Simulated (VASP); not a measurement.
# W9C8 in VASP: relaxation of the atoms with LDA

Aim: the relaxation of the atoms of W9C8 with LDA.

Program: VASP 6.6.1. These are calculated values, not measurements. Logs are shortened: lines on timing, memory, paths and dates and some standing lists are left out, and cuts for length are marked.

**1. The cell of the first run**

The cell holds a slab with vacuum, 17 atoms: a = 5.693 Å, b = 5.693 Å, c = 17.193 Å, α = 90.00°, β = 90.00°, γ = 120.00°.

**2. Relaxation of the atoms, LDA**

File INCAR:

```
PREC = Accurate
ENCUT = 520
EDIFF = 1E-6
ISMEAR = -1
SIGMA = 0.05
LREAL = Auto
LASPH = T
NELM = 80
ALGO = Normal
ISIF = 2
LWAVE = F
LCHARG = F
IBRION = 2
NSW = 45
EDIFFG = -0.08
KPAR = 2
```

File KPOINTS:

```
regular mesh
0
Gamma
  3 3 1
```

File POSCAR:

```
W9C8
1.0
    5.6929600000      0.0000000000      0.0000000000
   -2.8464800000      4.9302480000      0.0000000000
    0.0000000000      0.0000000000     17.1931300000
W C
9 8
Selective dynamics
Direct
    0.0000000000      0.0000000000      0.0581628000  F F F
    0.0000000000      0.0000000000      0.2207521000  T T T
    0.0000000000      0.5000000000      0.0581628000  F F F
    0.0000000000      0.5000000000      0.2207521000  T T T
    0.5000000000      0.0000000000      0.0581628000  F F F
    0.5000000000      0.0000000000      0.2207521000  T T T
    0.5000000000      0.5000000000      0.0581628000  F F F
    0.5000000000      0.5000000000      0.2207521000  T T T
    0.5028342000      0.5105052000      0.4131377000  T T T
    0.3333333000      0.1666667000      0.1394574000  T T T
    0.3333333000      0.1666667000      0.3020468000  T T T
    0.3333333000      0.6666667000      0.1394574000  T T T
    0.3333333000      0.6666667000      0.3020468000  T T T
    0.8333333000      0.1666667000      0.1394574000  T T T
    0.8333333000      0.1666667000      0.3020468000  T T T
    0.8333333000      0.6666667000      0.1394574000  T T T
    0.8333333000      0.6666667000      0.3020468000  T T T
```

Potentials or basis: VASP PAW LDA potentials, release 64 (W_sv, C).

On the command line:

```bash
$ cat potpaw_LDA.64/W_sv/POTCAR potpaw_LDA.64/C/POTCAR > POTCAR
$ mpirun -np 2 vasp_std > vasp.out
```

OUTCAR:

```text
PREC = Accurate
   ENCUT = 520
   EDIFF = 1E-6
   ISMEAR = -1
   LREAL = Auto
   LASPH = T
   NELM = 80
   ISIF = 2
   IBRION = 2
   NSW = 45
   EDIFFG = -0.08

 ion  position               nearest neighbor table
   1  0.000  0.000  0.058-  10 2.16  16 2.16  14 2.16   2 2.80   5 2.85   5 2.85   3 2.85   3 2.85
                             7 2.85   7 2.85
   2  0.000  0.000  0.221-  10 2.16  11 2.16  16 2.16  17 2.16  14 2.16  15 2.16   1 2.80   6 2.85
                             6 2.85   8 2.85   4 2.85   4 2.85   8 2.85
   3  0.000  0.500  0.058-  12 2.16  14 2.16  16 2.16   4 2.80   7 2.85   7 2.85   5 2.85   1 2.85
                             1 2.85   5 2.85
   4  0.000  0.500  0.221-  12 2.16  13 2.16  14 2.16  15 2.16  16 2.16  17 2.16   3 2.80   8 2.85
                             8 2.85   2 2.85   2 2.85   6 2.85   6 2.85
   5  0.500  0.000  0.058-  14 2.16  12 2.16  10 2.16   6 2.80   1 2.85   1 2.85   3 2.85   7 2.85
                             7 2.85   3 2.85
   6  0.500  0.000  0.221-  14 2.16  15 2.16  12 2.16  13 2.16  10 2.16  11 2.16   5 2.80   2 2.85
                             2 2.85   8 2.85   8 2.85   4 2.85   4 2.85
   7  0.500  0.500  0.058-  16 2.16  10 2.16  12 2.16   8 2.80   3 2.85   3 2.85   5 2.85   5 2.85
                             1 2.85   1 2.85
   8  0.500  0.500  0.221-  16 2.16  17 2.16  10 2.16  11 2.16  12 2.16  13 2.16   7 2.80   4 2.85
                             4 2.85   2 2.85   6 2.85   6 2.85   2 2.85   9 3.31
   9  0.503  0.511  0.413-  13 2.50  17 2.51  11 2.55   8 3.31
  10  0.333  0.167  0.139-   1 2.16   7 2.16   5 2.16   2 2.16   8 2.16   6 2.16
  11  0.333  0.167  0.302-   2 2.16   8 2.16   6 2.16   9 2.55
  12  0.333  0.667  0.139-   3 2.16   5 2.16   7 2.16   4 2.16   6 2.16   8 2.16
  13  0.333  0.667  0.302-   4 2.16   6 2.16   8 2.16   9 2.50
  14  0.833  0.167  0.139-   5 2.16   3 2.16   1 2.16   6 2.16   4 2.16   2 2.16
  15  0.833  0.167  0.302-   6 2.16   4 2.16   2 2.16
  16  0.833  0.667  0.139-   7 2.16   1 2.16   3 2.16   8 2.16   2 2.16   4 2.16
  17  0.833  0.667  0.302-   8 2.16   2 2.16   4 2.16   9 2.51

  LATTYP: Found a hexagonal cell.
 ALAT       =     5.6929600000
 C/A-ratio  =     3.0200686462

  Lattice vectors:

 A1 = (   5.6929600000,   0.0000000000,   0.0000000000)
 A2 = (  -2.8464800000,   4.9302480000,   0.0000000000)
 A3 = (   0.0000000000,   0.0000000000,  17.1931300000)

Analysis of symmetry for initial positions (statically):
=====================================================================
 Subroutine PRICEL returns:
 Original cell was already a primitive cell.

 Routine SETGRP: Setting up the symmetry group for a
 hexagonal supercell.

 Subroutine GETGRP returns: Found  1 space group operations
 (whereof  1 operations were pure point group operations)
 out of a pool of 24 trial point group operations.

The static configuration has the point symmetry C_1 .

Analysis of symmetry for dynamics (positions and initial velocities):
=====================================================================
 Subroutine PRICEL returns:
 Original cell was already a primitive cell.

 Routine SETGRP: Setting up the symmetry group for a
 hexagonal supercell.

 Subroutine GETGRP returns: Found  1 space group operations
 (whereof  1 operations were pure point group operations)
 out of a pool of 24 trial point group operations.

The dynamic configuration has the point symmetry C_1 .

Analysis of constrained symmetry for selective dynamics:
=====================================================================
 Subroutine PRICEL returns:
 Original cell was already a primitive cell.

 Routine SETGRP: Setting up the symmetry group for a
 hexagonal supercell.

 Subroutine GETGRP returns: Found  1 space group operations
 (whereof  1 operations were pure point group operations)
 out of a pool of 24 trial point group operations.

The constrained configuration has the point symmetry C_1 .

 Subroutine INISYM returns: Found  1 space group operations
 (whereof  1 operations are pure point group operations),
 and found     1 'primitive' translations

----------------------------------------------------------------------------------------

                                     Primitive cell

  volume of cell :     482.5717

  direct lattice vectors                    reciprocal lattice vectors
     5.692960000  0.000000000  0.000000000     0.175655546  0.101414777  0.000000000
    -2.846480000  4.930248000  0.000000000     0.000000000  0.202829553  0.000000000
[... 67 lines left out ...]

 Found      5 irreducible k-points:

 Following reciprocal coordinates:
            Coordinates               Weight
  0.000000  0.000000  0.000000      1.000000
  0.333333  0.000000  0.000000      2.000000
  0.000000  0.333333  0.000000      2.000000
 -0.333333  0.333333  0.000000      2.000000
  0.333333  0.333333  0.000000      2.000000
   k-points           NKPTS =      5   k-points in BZ     NKDIM =      5   number of bands    NBANDS=     94
   number of dos      NEDOS =    301   number of ions     NIONS =     17
   total plane-waves  NPLWV = 225792
   dimension x,y,z NGX =    42 NGY =   42 NGZ =  128
   dimension x,y,z NGXF=    84 NGYF=   84 NGZF=  256
   ions per type =               9   8
   NGX,Y,Z   is equivalent  to a cutoff of  12.26, 12.26, 12.38 a.u.
   NGXF,Y,Z  is equivalent  to a cutoff of  24.53, 24.53, 24.75 a.u.
 SYSTEM =  unknown system
   PREC   = accura    normal or accurate (medium, high low for compatibility)
   ISTART =      0    job   : 0-new  1-cont  2-samecut
   ICHARG =      2    charge: 1-file 2-atom 10-const
   ISPIN  =      1    spin polarized calculation?
   LNONCOLLINEAR =      F non collinear calculations
   LSORBIT =      F    spin-orbit coupling
   LASPH  =      T    aspherical Exc in radial PAW
   ENCUT  =  520.0 eV  38.22 Ry    6.18 a.u.  10.59 10.59 31.97*2*pi/ulx,y,z
   NELM   =     80;   NELMIN=  2; NELMDL= -5     # of ELM steps
   EDIFF  = 0.1E-05   stopping-criterion for ELM
   LREAL  =      T    real-space projection
   EDIFFG = -.8E-01   stopping-criterion for IOM
   NSW    =     45    number of steps for IOM
   IBRION =      2    ionic relax: 0-MD 1-quasi-New 2-CG
   NFREE  =      1    steps in history (QN), initial steepest desc. (CG)
   ISIF   =      2    stress and relaxation
   ISYM   =      2    0-nonsym 1-usesym 2-fastsym
   POTIM  = 0.5000    time-step for ionic-motion
   TEBEG  =    0.0;   TEEND  =   0.0 temperature during run
   PSTRESS=    0.0 pullay stress
   NELECT =     158.0000    total number of electrons
   NUPDOWN=      -1.0000    fix difference up-down
   EMIN   =  10.00;   EMAX   =-10.00  energy-range for DOS
   EFERMI =   0.00;   METHOD = LEGACY
   ISMEAR =    -1;   SIGMA  =   0.05  broadening in eV -4-tet -1-fermi 0-gaus
   EFERMI_NEDOS =   21; number of points for ismear=-14 and -15
   IALGO  =     38    algorithm
   IMIX   =      4    mixing-type and parameters
     AMIX     =   0.40;   BMIX     =  1.00
     AMIX_MAG =   1.60;   BMIX_MAG =  1.00
  volume/ion in A,a.u.               =      28.39       191.56
  Fermi-wavevector in a.u.,A,eV,Ry     =   1.128340  2.132253 17.322267  1.273151
  Thomas-Fermi vector in A             =   2.265029
   LORBIT       =      0    0 simple, 1 ext, 2 COOP (PROOUT), +10 PAW based schemes
   GGA     = CA    functional components
   LHFCALC =     F    Hartree Fock is set to
   AEXX    =    0.0000 exact exchange contribution
   IVDW    =     0    specifies the selected vdW correction
   LEPSILON=     F    determine dielectric tensor
   LRPA    =     F    only Hartree local field effects (RPA)
 conjugate gradient relaxation of ions
 non-spin polarized calculation
  energy-cutoff  :      520.00
  volume of cell :      482.57
 maximum number of plane-waves:     12987
 NGX is ok and might be reduce to    42

--------------------------------------- Ionic step        1  -------------------------------------------

 number of electron     158.0000019 magnetization

 Free energy of the ion-electron system (eV)
  ---------------------------------------------------
  ext. energy  EPLUGINS =         0.00000000
  ---------------------------------------------------
  free energy    TOTEN  =      -185.09452163 eV

  energy without entropy =     -184.96509362  energy(sigma->0) =     -185.02980763

------------------------ aborting loop because EDIFF is reached ----------------------------------------

  FORCE on cell =-STRESS in cart. coord.  units (eV):
  Direction    XX          YY          ZZ          XY          YZ          ZX
  --------------------------------------------------------------------------------------
  -------------------------------------------------------------------------------------
  Total       -3.2567130     -3.0909699    -35.9705807      0.0217449     -0.0349089      0.0034935
  in kB      -10.8125524    -10.2622718   -119.4252574      0.0721947     -0.1159004      0.0115986
  external PRESSURE =     -46.8333605 kB  Pullay stress =       0.0000000 kB
[... 134 lines left out ...]
  FREE ENERGIE OF THE ION-ELECTRON SYSTEM (eV)
  ---------------------------------------------------
  free  energy   TOTEN  =      -190.3761971539 eV

  energy  without entropy=     -190.2977455249  energy(sigma->0) =     -190.33697134

[... ionic steps 4 to 15 ...]

--------------------------------------- Ionic step       16  -------------------------------------------

 number of electron     158.0000012 magnetization

------------------------ aborting loop because EDIFF is reached ----------------------------------------
[... 97 lines left out ...]
--------------------------------------- Ionic step       18  -------------------------------------------

 number of electron     158.0000015 magnetization

 Free energy of the ion-electron system (eV)
  ---------------------------------------------------
  ext. energy  EPLUGINS =         0.00000000
  ---------------------------------------------------
  free energy    TOTEN  =      -193.15167456 eV

  energy without entropy =     -193.08292613  energy(sigma->0) =     -193.11730034

 E-fermi :   1.6232     XC(G=0):  -6.5778

 val. band max:        1.5955559042   @ k =   0.3333   0.3333   0.0000
 cond. band min:       1.6726378687   @ k =   0.0000   0.0000   0.0000
 fundamental gap:      0.0770819645
 Fermi energy:         1.6231528366

 k-point     1 :       0.0000    0.0000    0.0000
  band No.  band energies     occupation
      1     -72.5397      2.00000
      2     -71.9337      2.00000
      3     -71.9042      2.00000
      4     -71.8627      2.00000
      5     -71.8476      2.00000
      6     -71.8474      2.00000
[... 459 lines left out ...]
     90       3.7952      0.00000
     91       3.8897      0.00000
 [bands above 91 left out]

------------------------ aborting loop because EDIFF is reached ----------------------------------------

  FORCE on cell =-STRESS in cart. coord.  units (eV):
  Direction    XX          YY          ZZ          XY          YZ          ZX
  --------------------------------------------------------------------------------------
  -------------------------------------------------------------------------------------
  Total        5.2532439      5.3430410     -0.4886978      0.0106456     -0.1764153      0.0455148
  in kB       17.4411976     17.7393314     -1.6225166      0.0353442     -0.5857133      0.1511129
  external PRESSURE =      11.1860042 kB  Pullay stress =       0.0000000 kB
[... 32 lines left out ...]
  FREE ENERGIE OF THE ION-ELECTRON SYSTEM (eV)
  ---------------------------------------------------
  free  energy   TOTEN  =      -193.1516745559 eV

  energy  without entropy=     -193.0829261284  energy(sigma->0) =     -193.11730034

 reached required accuracy - stopping structural energy minimisation
```

Wall time 66 min (2 MPI ranks of Intel Xeon Platinum 8488C (Sapphire Rapids), shared host); peak memory 0.48 GiB.

What came out:

* Free energy: -193.1517 eV
* Energy gained by relaxing: 474.0 meV/atom
* Ionic steps: 18
* Band gap on the k mesh: zero (bands 79 and 80 overlap by 0.51 eV)

Step by step:
```csv
step,energy change (eV),largest force on free atoms (eV/Å),pressure (GPa)
1,0.0000,9.7404,-4.68
2,-5.2419,6.4936,-0.77
3,-5.2817,6.8697,-1.48
4,-3.1963,22.6685,6.24
5,-6.8157,6.3618,0.22
6,-7.5020,3.7212,-2.00
7,-7.7044,1.2886,-1.68
8,-7.8779,0.8120,-1.30
9,-7.8992,0.9667,-1.06
10,-7.9787,0.6722,-0.56
11,-7.9823,0.8888,-0.42
12,-8.0250,0.2800,0.17
13,-8.0333,0.3795,0.58
14,-8.0527,0.3874,1.03
15,-8.0529,0.4366,1.10
16,-8.0524,0.5272,1.05
17,-8.0566,0.0899,1.07
18,-8.0572,0.0437,1.12
```

Final structure:
```cif
data_structure
_symmetry_space_group_name_H-M 'P 1'
_symmetry_Int_Tables_number 1
_cell_length_a 5.6930
_cell_length_b 5.6930
_cell_length_c 17.1931
_cell_angle_alpha 90.000
_cell_angle_beta 90.000
_cell_angle_gamma 120.000
_cell_volume 482.57
loop_
_atom_site_label
_atom_site_type_symbol
_atom_site_fract_x
_atom_site_fract_y
_atom_site_fract_z
_atom_site_occupancy
W1 W 0.00000 0.00000 0.05816 1
W2 W 0.99950 0.00129 0.22415 1
W3 W 0.00000 0.50000 0.05816 1
W4 W 0.99948 0.49923 0.22411 1
W5 W 0.50000 0.00000 0.05816 1
W6 W 0.50152 0.00130 0.22414 1
W7 W 0.50000 0.50000 0.05816 1
W8 W 0.50014 0.50052 0.21564 1
W9 W 0.50023 0.50082 0.36370 1
C1 C 0.33223 0.16463 0.13536 1
C2 C 0.34013 0.18060 0.30014 1
C3 C 0.33234 0.66815 0.13534 1
C4 C 0.34029 0.66058 0.30009 1
C5 C 0.83343 0.16702 0.13723 1
C6 C 0.83361 0.16766 0.29249 1
C7 C 0.83569 0.66815 0.13535 1
C8 C 0.82006 0.66061 0.30010 1
```

Caveat: the k points lie up to 0.42 Å⁻¹ apart, too coarse for converged energies and pressures of a metal; there is no dipole correction, which matters where the two faces differ; spin-orbit coupling is left out, which moves the levels of the heavy elements.

The gap in the log of VASP goes by the Fermi energy; the results here count the filled bands.